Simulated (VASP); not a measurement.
# W in VASP: single point with PBEsol+D3(BJ)

Aim: the single point of W with PBEsol+D3(BJ).

All numbers are computed with VASP 6.6.1; they aren't measurements. Logs are shortened: lines on timing, memory, paths and dates and some standing lists are left out, and cuts for length are marked.

## 1. The cell of the first run

The cell holds a slab with vacuum, 6 atoms: a = 3.130 Å, b = 4.426 Å, c = 23.426 Å, α = 90.00°, β = 90.00°, γ = 90.00°.

## 2. Single point, PBEsol+D3(BJ)

Contents of INCAR:

```
SYSTEM = W
PREC = Accurate
ENCUT = 400
EDIFF = 1E-6
ISMEAR = 1
SIGMA = 0.1
LREAL = .False.
LASPH = .True.
NELM = 120
ALGO = Normal
ISIF = 2
LWAVE = .False.
LCHARG = .False.
LDIPOL = .True.
IDIPOL = 3
DIPOL = 0.5 0.5 0.391
GGA = PS
IVDW = 12
NBANDS = 51
GGA_COMPAT = .False.
NELMDL = -8
```

Contents of KPOINTS:

```
Automatic mesh
0
Gamma
  12 8 1
  0 0 0
```

Contents of POSCAR:

```
W
1.0
    1.8070298267      2.5555261237      0.0000000000
   -3.6140597516      2.5555261228      0.0000000000
    0.0000000000      0.0000000000     23.4263282434
W
6
Direct
    0.0000000000      0.0000000000      0.2988090975
    0.5000000000      0.5000000000      0.2988090975
    0.5000000000      0.9999529528      0.3908560777
    1.0000000000      0.5000470472      0.3908560777
    0.0000000000      1.0039768507      0.4847832296
    0.5000000000      0.4960231493      0.4847832296
```

Potentials or basis: VASP PAW PBE potentials, release 64 (W_sv).

Started as:

```sh
> cat potpaw_PBE.64/W_sv/POTCAR > POTCAR
> mpirun -np 1 vasp_std > vasp.out
```

OUTCAR:

```text
SYSTEM = W
   PREC = Accurate
   ENCUT = 400
   EDIFF = 1E-6
   ISMEAR = 1
   LREAL = .False.
   LASPH = .True.
   NELM = 120
   ISIF = 2
   GGA = PS
   IVDW = 12
   NELMDL = -8
 IVDW          = 12

 ion  position               nearest neighbor table
   1  0.000  0.000  0.299-   3 2.66   3 2.66   2 2.71   2 2.71   2 2.71   2 2.71   4 3.09   4 3.09

   2  0.500  0.500  0.299-   4 2.66   4 2.66   1 2.71   1 2.71   1 2.71   1 2.71   3 3.09   3 3.09

   3  0.500  1.000  0.391-   1 2.66   1 2.66   5 2.70   5 2.70   4 2.71   4 2.71   4 2.71   4 2.71
                             2 3.09   2 3.09   6 3.11   6 3.13
   4  0.000  0.500  0.391-   2 2.66   2 2.66   6 2.70   6 2.70   3 2.71   3 2.71   3 2.71   3 2.71
                             1 3.09   1 3.09   5 3.11   5 3.13
   5  0.000  0.004  0.485-   6 2.68   6 2.68   3 2.70   3 2.70   6 2.74   6 2.74   4 3.11   4 3.13

   6  0.500  0.496  0.485-   5 2.68   5 2.68   4 2.70   4 2.70   5 2.74   5 2.74   3 3.11   3 3.13

  LATTYP: Found a simple orthorhombic cell.
 ALAT       =     3.1298674994
 B/A-ratio  =     1.4142135813
 C/A-ratio  =     7.4847667667

  Lattice vectors:

 A1 = (   1.8070298267,   2.5555261237,   0.0000000000)
 A2 = (  -3.6140597516,   2.5555261228,   0.0000000000)
 A3 = (   0.0000000000,   0.0000000000,  23.4263282434)

Analysis of symmetry for initial positions (statically):
=====================================================================
 Subroutine PRICEL returns:
 Original cell was already a primitive cell.

 Routine SETGRP: Setting up the symmetry group for a
 simple orthorhombic supercell.

 Subroutine GETGRP returns: Found  4 space group operations
 (whereof  2 operations were pure point group operations)
 out of a pool of  8 trial point group operations.

The static configuration has the point symmetry C_1h.
 The point group associated with its full space group is C_2v.

Analysis of symmetry for dynamics (positions and initial velocities):
=====================================================================
 Subroutine PRICEL returns:
 Original cell was already a primitive cell.

 Routine SETGRP: Setting up the symmetry group for a
 simple orthorhombic supercell.

 Subroutine GETGRP returns: Found  4 space group operations
 (whereof  2 operations were pure point group operations)
 out of a pool of  8 trial point group operations.

The dynamic configuration has the point symmetry C_1h.
 The point group associated with its full space group is C_2v.

 Subroutine INISYM returns: Found  4 space group operations
 (whereof  2 operations are pure point group operations),
 and found     1 'primitive' translations

----------------------------------------------------------------------------------------

                                     Primitive cell

  volume of cell :     324.5422

  direct lattice vectors                    reciprocal lattice vectors
     1.807029827  2.555526124  0.000000000     0.184464762  0.260872572  0.000000000
    -3.614059752  2.555526123  0.000000000    -0.184464762  0.130436282  0.000000000
     0.000000000  0.000000000 23.426328243     0.000000000  0.000000000  0.042687014

  length of vectors
     3.129867499  4.426301125 23.426328243     0.319502343  0.225922270  0.042687014

  position of ions in fractional coordinates (direct lattice)
     0.000000000  0.000000000  0.298809097
     0.500000000  0.500000000  0.298809097
     0.500000000  0.999952953  0.390856078
     0.000000000  0.500047047  0.390856078
     0.000000000  0.003976851  0.484783230
     0.500000000  0.496023149  0.484783230

  ion indices of the primitive-cell ions
   primitive index   ion index
                 1           1
                 2           2
                 3           3
                 4           4
                 5           5
                 6           6

----------------------------------------------------------------------------------------

 KPOINTS: Automatic mesh

Automatic generation of k-mesh.
 Grid dimensions read from file:
 generate k-points for:   12    8    1

 Generating k-lattice:

  Cartesian coordinates                     Fractional coordinates (reciprocal lattice)
     0.015372064  0.021739381  0.000000000     0.083333333  0.000000000  0.000000000
    -0.023058095  0.016304535  0.000000000     0.000000000  0.125000000  0.000000000
     0.000000000  0.000000000  0.042687014     0.000000000  0.000000000  1.000000000

  Length of vectors
     0.026625195  0.028240284  0.042687014

  Shift w.r.t. Gamma in fractional coordinates (k-lattice)
     0.000000000  0.000000000  0.000000000

 Subroutine IBZKPT returns following result:
 ===========================================

 Found     35 irreducible k-points:

 Following reciprocal coordinates:
            Coordinates               Weight
  0.000000  0.000000  0.000000      1.000000
  0.083333  0.000000  0.000000      2.000000
  0.166667  0.000000  0.000000      2.000000
  0.250000  0.000000  0.000000      2.000000
  0.333333  0.000000  0.000000      2.000000
  0.416667  0.000000  0.000000      2.000000
[... 16 lines left out ...]
  0.083333  0.375000  0.000000      4.000000
  0.166667  0.375000  0.000000      4.000000
 [... further k-points ...]
   k-points           NKPTS =     35   k-points in BZ     NKDIM =     35   number of bands    NBANDS=     51
   number of dos      NEDOS =    301   number of ions     NIONS =      6
   total plane-waves  NPLWV =  96000
   dimension x,y,z NGX =    20 NGY =   30 NGZ =  160
   dimension x,y,z NGXF=    40 NGYF=   60 NGZF=  320
   ions per type =               6
   NGX,Y,Z   is equivalent  to a cutoff of  10.62, 11.27, 11.35 a.u.
   NGXF,Y,Z  is equivalent  to a cutoff of  21.25, 22.54, 22.71 a.u.
 SYSTEM =  W
   PREC   = accura    normal or accurate (medium, high low for compatibility)
   ISTART =      0    job   : 0-new  1-cont  2-samecut
   ICHARG =      2    charge: 1-file 2-atom 10-const
   ISPIN  =      1    spin polarized calculation?
   LNONCOLLINEAR =      F non collinear calculations
   LSORBIT =      F    spin-orbit coupling
   LASPH  =      T    aspherical Exc in radial PAW
   ENCUT  =  400.0 eV  29.40 Ry    5.42 a.u.   5.10  7.22 38.20*2*pi/ulx,y,z
   NELM   =    120;   NELMIN=  2; NELMDL= -8     # of ELM steps
   EDIFF  = 0.1E-05   stopping-criterion for ELM
   LREAL  =      F    real-space projection
   EDIFFG = 0.1E-04   stopping-criterion for IOM
   NSW    =      0    number of steps for IOM
   IBRION =     -1    ionic relax: 0-MD 1-quasi-New 2-CG
   NFREE  =      0    steps in history (QN), initial steepest desc. (CG)
   ISIF   =      2    stress and relaxation
   ISYM   =      2    0-nonsym 1-usesym 2-fastsym
   POTIM  = 0.5000    time-step for ionic-motion
   TEBEG  =    0.0;   TEEND  =   0.0 temperature during run
   PSTRESS=    0.0 pullay stress
   NELECT =      84.0000    total number of electrons
   NUPDOWN=      -1.0000    fix difference up-down
   EMIN   =  10.00;   EMAX   =-10.00  energy-range for DOS
   EFERMI =   0.00;   METHOD = LEGACY
   ISMEAR =     1;   SIGMA  =   0.10  broadening in eV -4-tet -1-fermi 0-gaus
   EFERMI_NEDOS =   21; number of points for ismear=-14 and -15
   IALGO  =     38    algorithm
   IMIX   =      4    mixing-type and parameters
     AMIX     =   0.40;   BMIX     =  1.00
     AMIX_MAG =   1.60;   BMIX_MAG =  1.00
  volume/ion in A,a.u.               =      54.09       365.02
  Fermi-wavevector in a.u.,A,eV,Ry     =   1.043304  1.971559 14.809714  1.088483
  Thomas-Fermi vector in A             =   2.178007
   LORBIT       =      0    0 simple, 1 ext, 2 COOP (PROOUT), +10 PAW based schemes
   GGA     = PS    functional components
   LHFCALC =     F    Hartree Fock is set to
   AEXX    =    0.0000 exact exchange contribution
   IVDW    =    12    specifies the selected vdW correction
   LEPSILON=     F    determine dielectric tensor
   LRPA    =     F    only Hartree local field effects (RPA)
 non-spin polarized calculation
 Methfessel and Paxton  Order N= 1 SIGMA  =   0.10
  energy-cutoff  :      400.00
  volume of cell :      324.54
 maximum number of plane-waves:      5960
   NGX = 11   NGY = 15   NGZ = 77

 dipolmoment           0.000000      0.000000     -0.247602 electrons x Angstroem

 number of electron      84.0000027 magnetization

 dipolmoment           0.000000      0.000000      0.005092 electrons x Angstroem

 Free energy of the ion-electron system (eV)
  ---------------------------------------------------
  ext. energy  EPLUGINS =         0.00000000
  ---------------------------------------------------
  free energy    TOTEN  =       -76.49325937 eV

  energy without entropy =      -76.49316853  energy(sigma->0) =      -76.49322909

 E-fermi :  -0.1231     XC(G=0):  -4.8753

 val. band max:       -0.1385033094   @ k =   0.5000   0.3750   0.0000
 cond. band min:      -0.1227634998   @ k =   0.0833   0.1250   0.0000
 fundamental gap:      0.0157398097
 Fermi energy:        -0.1231353009

 k-point     1 :       0.0000    0.0000    0.0000
  band No.  band energies     occupation
      1     -74.2330      2.00000
      2     -74.0880      2.00000
      3     -74.0321      2.00000
      4     -73.9982      2.00000
      5     -73.8995      2.00000
      6     -73.8707      2.00000
[... 43 lines left out ...]
     50       2.3405      0.00000
     51       2.4596      0.00000

 k-point     2 :       0.0833    0.0000    0.0000
  band No.  band energies     occupation
      1     -74.2290      2.00000
      2     -74.0888      2.00000
      3     -74.0293      2.00000
      4     -73.9960      2.00000
      5     -73.9014      2.00000
      6     -73.8729      2.00000
[... 43 lines left out ...]
     50       2.1712      0.00000
     51       2.7018      0.00000

 k-point     3 :       0.1667    0.0000    0.0000
  band No.  band energies     occupation
      1     -74.2175      2.00000
      2     -74.0914      2.00000
      3     -74.0214      2.00000
      4     -73.9898      2.00000
      5     -73.9069      2.00000
      6     -73.8793      2.00000
[... 1123 lines left out ...]
     50       1.2505     -0.00000
     51       1.8988      0.00000

 k-point    24 :       0.1667    0.3750    0.0000
  band No.  band energies     occupation
      1     -74.1786      2.00000
      2     -74.1303      2.00000
      3     -73.9871      2.00000
      4     -73.9562      2.00000
      5     -73.9413      2.00000
      6     -73.9138      2.00000
[... 43 lines left out ...]
     50       1.7282     -0.00000
     51       1.9432      0.00000

 [... further k-points ...]

------------------------ aborting loop because EDIFF is reached ----------------------------------------

 vacuum level on the upper side and lower side of the slab       (xc-potential included)        -0.162        -0.232

 Edisp (eV)   -2.64277

 E8    (eV) :    -1.9893

  FORCE on cell =-STRESS in cart. coord.  units (eV):
  Direction    XX          YY          ZZ          XY          YZ          ZX
  --------------------------------------------------------------------------------------
  -------------------------------------------------------------------------------------
  Total      -6.84984    -7.93217    -0.76643    -1.53064     0.00000    -0.00000
  in kB     -33.81583   -39.15899    -3.78365    -7.55637     0.00000    -0.00000
  external pressure =      -25.59 kB  Pullay stress =        0.00 kB

 VOLUME and BASIS-vectors are now :
 -----------------------------------------------------------------------------
  energy-cutoff  :      400.00
  volume of cell :      324.54
      direct lattice vectors                 reciprocal lattice vectors
     1.807029827  2.555526124  0.000000000     0.184464762  0.260872572  0.000000000
    -3.614059752  2.555526123  0.000000000    -0.184464762  0.130436282  0.000000000
     0.000000000  0.000000000 23.426328243     0.000000000  0.000000000  0.042687014

 POSITION                                       TOTAL-FORCE (eV/Angst)
 -----------------------------------------------------------------------------------
      0.00000      0.00000      7.00000         0.005865     -0.004147     -0.118059
     -0.90351      2.55553      7.00000        -0.005865      0.004147     -0.118059
     -2.71037      3.83317      9.15632         0.009325     -0.006594      0.386072
     -1.80720      1.27788      9.15632        -0.009325      0.006594      0.386072
     -0.01437      0.01016     11.35669         0.256559     -0.181415     -0.268013
     -0.88914      2.54536     11.35669        -0.256559      0.181415     -0.268013
 -----------------------------------------------------------------------------------
    total drift:                                0.000000     -0.000000     -0.000645

  FREE ENERGIE OF THE ION-ELECTRON SYSTEM (eV)
  ---------------------------------------------------
  free  energy   TOTEN  =       -79.1360331055 eV

  energy  without entropy=      -79.1359422607  energy(sigma->0) =      -79.13600282

 vacuum level on the upper side and lower side of the slab         4.661         4.589
```

It took 9.7 min on 1 thread of Oxide Virtual Turin-like, shared host; peak memory 0.42 GiB.

What came out:

```
Free energy                : -79.1360 eV
Largest force              : 0.413 eV/Å
Band gap on the k mesh     : zero (bands 42 and 43 overlap by 2.11 eV)
Dispersion energy per atom : -0.440 eV
```

Forces on the atoms (eV/Å):
```
W    0.006 -0.004 -0.118
W   -0.006  0.004 -0.118
W    0.009 -0.007  0.386
W   -0.009  0.007  0.386
W    0.257 -0.181 -0.268
W   -0.257  0.181 -0.268
```

Caveat: the PAW data sets were made with another functional, which shifts forces and pressure a little; spin-orbit coupling is left out, which moves the levels of the heavy elements.
